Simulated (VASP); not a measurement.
# C (Fd-3m) in VASP: single point with PBE

Aim: the single point of C with PBE.

Program: VASP 6.6.1. These are calculated values, not measurements. Logs are shortened: lines on timing, memory, paths and dates and some standing lists are left out, and cuts for length are marked.

## (1) The cell of the first run

The structure is cubic, space group Fd-3m (No. 227). The conventional cell has a = 3.571 Å, b = 3.571 Å, c = 3.571 Å, α = 90.00°, β = 90.00°, γ = 90.00°. Within 2.1 Å of C (site symmetry -43m) lie 4 C at 1.55 Å.

## (2) Single point, PBE

Input file POSCAR:

```
C
1.0
    0.0000000000      1.7856503313      1.7856503313
    1.7856503313      0.0000000000      1.7856503313
    1.7856503313      1.7856503313      0.0000000000
C
2
Direct
    0.7500000000      0.7500000000      0.7500000000
    0.5000000000      0.5000000000      0.5000000000
```

Input file INCAR.step1:

```
SYSTEM = C
  PREC = Accurate
  ENCUT = 520
  EDIFF = 1E-6
  ISMEAR = 0
  SIGMA = 0.05
  LREAL = .FALSE.
  LASPH = .TRUE.
  NELM = 120
  ALGO = Normal
  ISIF = 2
  LWAVE = .FALSE.
  LCHARG = .TRUE.
  GGA = PE
  NBANDS = 11
  GGA_COMPAT = .FALSE.
  NEDOS = 2001
  LORBIT = 11
```

Input file KPOINTS.step1:

```
regular mesh
0
G
  20 20 20
  0 0 0
```

Input file INCAR.step2:

```
SYSTEM = C
  PREC = Accurate
  ENCUT = 520
  EDIFF = 1E-6
  ISMEAR = -5
  SIGMA = 0.05
  LREAL = .FALSE.
  LASPH = .TRUE.
  NELM = 120
  ALGO = Normal
  ISIF = 2
  LWAVE = .FALSE.
  LCHARG = .FALSE.
  GGA = PE
  LORBIT = 11
  NBANDS = 11
  NEDOS = 1001
  ICHARG = 11
  GGA_COMPAT = .FALSE.
```

Input file KPOINTS.step2:

```
regular mesh
0
G
  30 30 30
  0 0 0
```

Potentials or basis: VASP PAW PBE potentials, release 64 (C).

The run is started by

```
$ cat potpaw_PBE.64/C/POTCAR > POTCAR
$ cp INCAR.step1 INCAR
$ cp KPOINTS.step1 KPOINTS
$ mpirun -np 1 vasp_std > vasp.out
$ cp INCAR.step2 INCAR
$ cp KPOINTS.step2 KPOINTS
$ mpirun -np 1 vasp_std > vasp.out
```

OUTCAR:

```text
SYSTEM = C
   PREC = Accurate
   ENCUT = 520
   EDIFF = 1E-6
   ISMEAR = -5
   LREAL = .FALSE.
   LASPH = .TRUE.
   NELM = 120
   ISIF = 2
   GGA = PE
   LORBIT = 11
   ICHARG = 11

 ion  position               nearest neighbor table
   1  0.750  0.750  0.750-   2 1.55   2 1.55   2 1.55   2 1.55
   2  0.500  0.500  0.500-   1 1.55   1 1.55   1 1.55   1 1.55

  LATTYP: Found a face centered cubic cell.
 ALAT       =     3.5713006626

  Lattice vectors:

 A1 = (   0.0000000000,   1.7856503313,   1.7856503313)
 A2 = (   1.7856503313,   0.0000000000,   1.7856503313)
 A3 = (   1.7856503313,   1.7856503313,   0.0000000000)

Analysis of symmetry for initial positions (statically):
=====================================================================
 Subroutine PRICEL returns:
 Original cell was already a primitive cell.

 Routine SETGRP: Setting up the symmetry group for a
 face centered cubic supercell.

 Subroutine GETGRP returns: Found 48 space group operations
 (whereof 24 operations were pure point group operations)
 out of a pool of 48 trial point group operations.

The static configuration has the point symmetry T_d .
 The point group associated with its full space group is O_h .

Analysis of symmetry for dynamics (positions and initial velocities):
=====================================================================
 Subroutine PRICEL returns:
 Original cell was already a primitive cell.

 Routine SETGRP: Setting up the symmetry group for a
 face centered cubic supercell.

 Subroutine GETGRP returns: Found 48 space group operations
 (whereof 24 operations were pure point group operations)
 out of a pool of 48 trial point group operations.

The dynamic configuration has the point symmetry T_d .
 The point group associated with its full space group is O_h .

 Subroutine INISYM returns: Found 48 space group operations
 (whereof 24 operations are pure point group operations),
 and found     1 'primitive' translations

----------------------------------------------------------------------------------------

                                     Primitive cell

  volume of cell :      11.3873

  direct lattice vectors                    reciprocal lattice vectors
     0.000000000  1.785650331  1.785650331    -0.280010028  0.280010028  0.280010028
     1.785650331  0.000000000  1.785650331     0.280010028 -0.280010028  0.280010028
     1.785650331  1.785650331  0.000000000     0.280010028  0.280010028 -0.280010028

  length of vectors
     2.525290916  2.525290916  2.525290916     0.484991596  0.484991596  0.484991596

  position of ions in fractional coordinates (direct lattice)
     0.750000000  0.750000000  0.750000000
     0.500000000  0.500000000  0.500000000

  ion indices of the primitive-cell ions
   primitive index   ion index
                 1           1
                 2           2

----------------------------------------------------------------------------------------

 KPOINTS: regular mesh

Automatic generation of k-mesh.
 Grid dimensions read from file:
 generate k-points for:   30   30   30

 Generating k-lattice:

  Cartesian coordinates                     Fractional coordinates (reciprocal lattice)
    -0.009333668  0.009333668  0.009333668     0.033333333  0.000000000  0.000000000
     0.009333668 -0.009333668  0.009333668     0.000000000  0.033333333  0.000000000
     0.009333668  0.009333668 -0.009333668     0.000000000  0.000000000  0.033333333

  Length of vectors
     0.016166387  0.016166387  0.016166387

  Shift w.r.t. Gamma in fractional coordinates (k-lattice)
     0.000000000  0.000000000  0.000000000

 TETIRR: Found   3593 inequivalent tetrahedra from   162000

 Subroutine IBZKPT returns following result:
 ===========================================

 Found    752 irreducible k-points:

 Following reciprocal coordinates:
            Coordinates               Weight
  0.000000  0.000000  0.000000      1.000000
  0.033333  0.000000  0.000000      8.000000
  0.066667  0.000000  0.000000      8.000000
  0.100000  0.000000  0.000000      8.000000
  0.133333  0.000000  0.000000      8.000000
  0.166667  0.000000  0.000000      8.000000
[... 16 lines left out ...]
  0.233333  0.033333  0.000000     24.000000
  0.266667  0.033333  0.000000     24.000000
 [... further k-points ...]
   k-points           NKPTS =    752   k-points in BZ     NKDIM =    752   number of bands    NBANDS=     11
   number of dos      NEDOS =   1001   number of ions     NIONS =      2
   total plane-waves  NPLWV =   8000
   dimension x,y,z NGX =    20 NGY =   20 NGZ =   20
   dimension x,y,z NGXF=    40 NGYF=   40 NGZF=   40
   ions per type =               2
   NGX,Y,Z   is equivalent  to a cutoff of  13.17, 13.17, 13.17 a.u.
   NGXF,Y,Z  is equivalent  to a cutoff of  26.33, 26.33, 26.33 a.u.
 SYSTEM =  C
   PREC   = accura    normal or accurate (medium, high low for compatibility)
   ISTART =      0    job   : 0-new  1-cont  2-samecut
   ICHARG =     11    charge: 1-file 2-atom 10-const
   ISPIN  =      1    spin polarized calculation?
   LNONCOLLINEAR =      F non collinear calculations
   LSORBIT =      F    spin-orbit coupling
   LASPH  =      T    aspherical Exc in radial PAW
   ENCUT  =  520.0 eV  38.22 Ry    6.18 a.u.   4.70  4.70  4.70*2*pi/ulx,y,z
   NELM   =    120;   NELMIN=  2; NELMDL=  0     # of ELM steps
   EDIFF  = 0.1E-05   stopping-criterion for ELM
   LREAL  =      F    real-space projection
   EDIFFG = 0.1E-04   stopping-criterion for IOM
   NSW    =      0    number of steps for IOM
   IBRION =     -1    ionic relax: 0-MD 1-quasi-New 2-CG
   NFREE  =      0    steps in history (QN), initial steepest desc. (CG)
   ISIF   =      2    stress and relaxation
   ISYM   =      2    0-nonsym 1-usesym 2-fastsym
   POTIM  = 0.5000    time-step for ionic-motion
   TEBEG  =    0.0;   TEEND  =   0.0 temperature during run
   PSTRESS=    0.0 pullay stress
   NELECT =       8.0000    total number of electrons
   NUPDOWN=      -1.0000    fix difference up-down
   EMIN   =  10.00;   EMAX   =-10.00  energy-range for DOS
   EFERMI =   0.00;   METHOD = LEGACY
   ISMEAR =    -5;   SIGMA  =   0.05  broadening in eV -4-tet -1-fermi 0-gaus
   EFERMI_NEDOS =   21; number of points for ismear=-14 and -15
   IALGO  =     38    algorithm
   IMIX   =      4    mixing-type and parameters
     AMIX     =   0.40;   BMIX     =  1.00
     AMIX_MAG =   1.60;   BMIX_MAG =  1.00
  volume/ion in A,a.u.               =       5.69        38.42
  Fermi-wavevector in a.u.,A,eV,Ry     =   1.455342  2.750198 28.817418  2.118020
  Thomas-Fermi vector in A             =   2.572388
   LORBIT       =     11    0 simple, 1 ext, 2 COOP (PROOUT), +10 PAW based schemes
   GGA     = PE    functional components
   LHFCALC =     F    Hartree Fock is set to
   AEXX    =    0.0000 exact exchange contribution
   IVDW    =     0    specifies the selected vdW correction
   LEPSILON=     F    determine dielectric tensor
   LRPA    =     F    only Hartree local field effects (RPA)
 non-spin polarized calculation
 Fermi weights with tetrahedron method with Bloechl corrections
  energy-cutoff  :      520.00
  volume of cell :       11.39
 maximum number of plane-waves:       331

 number of electron       7.9999999 magnetization

 Free energy of the ion-electron system (eV)
  ---------------------------------------------------
  ext. energy  EPLUGINS =         0.00000000
  ---------------------------------------------------
  free energy    TOTEN  =       -18.18575830 eV

  energy without entropy =      -18.18575830  energy(sigma->0) =      -18.18575830

 E-fermi :   9.6960     XC(G=0): -13.2316

 val. band max:        9.6744990745   @ k =   0.0000   0.0000   0.0000
 cond. band min:      13.7949229042   @ k =   0.3667   0.3667   0.0000
 fundamental gap:      4.1204238297
 Fermi energy:         9.6959869557

 k-point     1 :       0.0000    0.0000    0.0000
  band No.  band energies     occupation
      1     -11.7512      2.00000
      2       9.6745      2.00000
      3       9.6745      2.00000
      4       9.6745      2.00000
      5      15.2540      0.00000
      6      15.2540      0.00000
      7      15.2540      0.00000
      8      22.9188      0.00000
      9      28.9197      0.00000
     10      36.1670      0.00000
     11      36.1679      0.00000

 k-point     2 :       0.0333    0.0000    0.0000
  band No.  band energies     occupation
      1     -11.7205      2.00000
      2       9.4523      2.00000
      3       9.6187      2.00000
      4       9.6187      2.00000
      5      15.3268      0.00000
      6      15.3268      0.00000
      7      15.3934      0.00000
      8      22.9458      0.00000
      9      28.9743      0.00000
     10      35.4340      0.00000
     11      35.4340      0.00000

 k-point     3 :       0.0667    0.0000    0.0000
  band No.  band energies     occupation
      1     -11.6284      2.00000
      2       8.8529      2.00000
      3       9.4619      2.00000
      4       9.4619      2.00000
      5      15.5323      0.00000
      6      15.5323      0.00000
      7      15.7465      0.00000
      8      23.0267      0.00000
      9      29.1304      0.00000
     10      34.4839      0.00000
     11      34.4839      0.00000
[... 267 lines left out ...]
 k-point    23 :       0.2333    0.0333    0.0000
  band No.  band energies     occupation
      1     -10.3691      2.00000
      2       4.0597      2.00000
      3       7.8428      2.00000
      4       8.3153      2.00000
      5      16.8321      0.00000
      6      17.5868      0.00000
      7      17.7042      0.00000
      8      23.9202      0.00000
      9      30.2796      0.00000
     10      31.2454      0.00000
     11      32.8350      0.00000

 k-point    24 :       0.2667    0.0333    0.0000
  band No.  band energies     occupation
      1      -9.9375      2.00000
      2       2.9262      2.00000
      3       7.5872      2.00000
      4       8.0277      2.00000
      5      17.1517      0.00000
      6      17.8654      0.00000
      7      17.9424      0.00000
      8      24.1808      0.00000
      9      30.3922      0.00000
     10      31.3091      0.00000
     11      32.8501      0.00000

 [... further k-points ...]

------------------------ aborting loop because EDIFF is reached ----------------------------------------

  FORCE on cell =-STRESS in cart. coord.  units (eV):
  Direction    XX          YY          ZZ          XY          YZ          ZX
  --------------------------------------------------------------------------------------
  -------------------------------------------------------------------------------------
  Total        0.0548686      0.0548686      0.0548686      0.0000000      0.0000000     -0.0000000
  in kB        7.7199621      7.7199621      7.7199621      0.0000000      0.0000000     -0.0000000
  external PRESSURE =       7.7199621 kB  Pullay stress =       0.0000000 kB

 VOLUME and BASIS-vectors are now :
 -----------------------------------------------------------------------------
  energy-cutoff  :      520.00
  volume of cell :       11.39
      direct lattice vectors                 reciprocal lattice vectors
     0.000000000  1.785650331  1.785650331    -0.280010028  0.280010028  0.280010028
     1.785650331  0.000000000  1.785650331     0.280010028 -0.280010028  0.280010028
     1.785650331  1.785650331  0.000000000     0.280010028  0.280010028 -0.280010028

 POSITION                                       TOTAL-FORCE (eV/Angst)
 -----------------------------------------------------------------------------------
      2.67848      2.67848      2.67848         0.000000      0.000000      0.000000
      1.78565      1.78565      1.78565        -0.000000     -0.000000     -0.000000
 -----------------------------------------------------------------------------------
    total drift:                                0.000000     -0.000000      0.000000

  FREE ENERGIE OF THE ION-ELECTRON SYSTEM (eV)
  ---------------------------------------------------
  free  energy   TOTEN  =       -18.1857582964 eV

  energy  without entropy=      -18.1857582964  energy(sigma->0) =      -18.18575830

 total charge

# of ion       s       p       d       tot
------------------------------------------
    1        0.829   1.744   0.000   2.572
    2        0.829   1.744   0.000   2.572
--------------------------------------------------
tot          1.657   3.488   0.000   5.145
```

Run time: 57 s. Hardware: 1 thread of Intel Xeon 8481C, shared host; peak memory 0.18 GiB.

Results:

| Property | Result |
| --- | --- |
| Valence electrons inside the program's atomic spheres | C 2.57 |
